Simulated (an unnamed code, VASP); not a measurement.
# AlFe: VASP beside the unnamed code

POSCAR

```
AlFe
1.0
    2.9100000000      0.0000000000      0.0000000000
    0.0000000000      2.9100000000      0.0000000000
    0.0000000000      0.0000000000      2.9100000000
Fe Al
1 1
Direct
    0.5000000000      0.5000000000      0.5000000000
    0.0000000000      0.0000000000      0.0000000000
```

Contents of INCAR.step1:

```
PREC = Accurate
ENCUT = 600
EDIFF = 1E-5
ISMEAR = -1
SIGMA = 0.05
LREAL = False
LASPH = True
NELM = 150
ALGO = Normal
LWAVE = True
LCHARG = False
ISPIN = 2
MAGMOM = 3 0
LORBIT = 11
LMAXMIX = 4
GGA = PE
NBANDS = 16
```

Contents of INCAR.step2:

```
PREC = Accurate
ENCUT = 600
EDIFF = 1E-6
ISMEAR = -1
SIGMA = 0.05
LREAL = False
LASPH = True
NELM = 150
ALGO = Normal
ISIF = 3
LWAVE = False
LCHARG = False
ISPIN = 2
MAGMOM = 3 0
LORBIT = 11
LMAXMIX = 4
GGA = B3
LHFCALC = True
AEXX = 0.2
AGGAX = 0.72
AGGAC = 0.81
ALDAC = 0.19
PRECFOCK = Normal
IBRION = 2
NSW = 60
EDIFFG = -0.01
ISTART = 1
```

KPOINTS

```
regular mesh
0
Gamma
  5 5 5
```

File input.yaml:

```yaml
crystal:
  lattice:
    - [2.91, 0.0, 0.0]
    - [0.0, 2.91, 0.0]
    - [0.0, 0.0, 2.91]
  atoms:
    - { symbol: Fe, position: [0.5, 0.5, 0.5], spin: 3.0 }
    - { symbol: Al, position: [0.0, 0.0, 0.0] }
hamiltonian:
  xc: b3lyp
  pseudopotentials: { kind: paw }
magnetization:
  spin_polarized: true
kpoints:
  mp_grid: { grid: [5, 5, 5] }
scf:
  occupations: { method: fermi_dirac, width: 0.05 }
output:
  forces: true
  stress: true
relax:
  f_tol: 0.01
  max_steps: 40
  cell: { stress_tol: 0.05 }
```

Alike in both runs: task relaxation of cell and atoms; functional B3LYP; k mesh 5 × 5 × 5; occupations fermi-dirac, width 0.05 eV; collinear spin.

```csv
,VASP,unnamed code
version,VASP 6.6.1,unnamed code
potentials or method,"VASP PAW PBE potentials, release 64 (Fe, Al)",unnamed-code PAW
plane-wave cutoff (eV),600,420
valence electrons in the cell,11,19
```

|  | VASP | unnamed code | unnamed code less VASP |
| --- | --- | --- | --- |
| gap on the k mesh at the Fermi level, each at its own relaxed structure (eV) | none | none | - |
| net moment per atom (μB) | 0.44 | 0.44 | 0.000 |
| size of the moment on the site where the two differ most (μB) | 0.06 | 0.07 | +0.014 |
| relaxed volume (Å³/atom) | 11.77 | 11.73 | -0.041 |
| relaxed length of the cell vector where the two differ most in proportion (Å) | 2.866 | 2.863 | -0.0034 |

VASP's potentials were made for PBE, not for B3LYP. Site moments also hang on the region over which each program counts them. A gap of «none» marks a metal or a gap that the smearing closes. VASP's potentials hold 11 valence electrons a cell and the unnamed code's 19, so a difference there can come from the potentials and not from the codes.

The k mesh is coarse, so the values compare programs but aren't converged. Noted on the unnamed code's run: the magnetic or orbital state may not be the lowest; the plane-wave basis is chosen anew once the cell has moved, so the energies of steps on either side of that aren't comparable.

Time and hardware:

|  | VASP | unnamed code |
| --- | --- | --- |
| wall time | not given | 72 s |
| run on | 1 core | 2 threads |
| processor | Intel Xeon 8259CL | Intel Xeon Platinum 8488C (Sapphire Rapids) |
| launch command | `mpirun -np 1 vasp_std > vasp.out` | `dft run input.yaml --threads 2 --pin off --max-ram 5632MiB --backend cpu --events-out ev --progress --plain --runs-dir out` |

Each run was timed once on a host shared with other jobs, which can slow it. The unnamed code's time covers its whole relaxation, of 5 steps. The unnamed code was a development build.
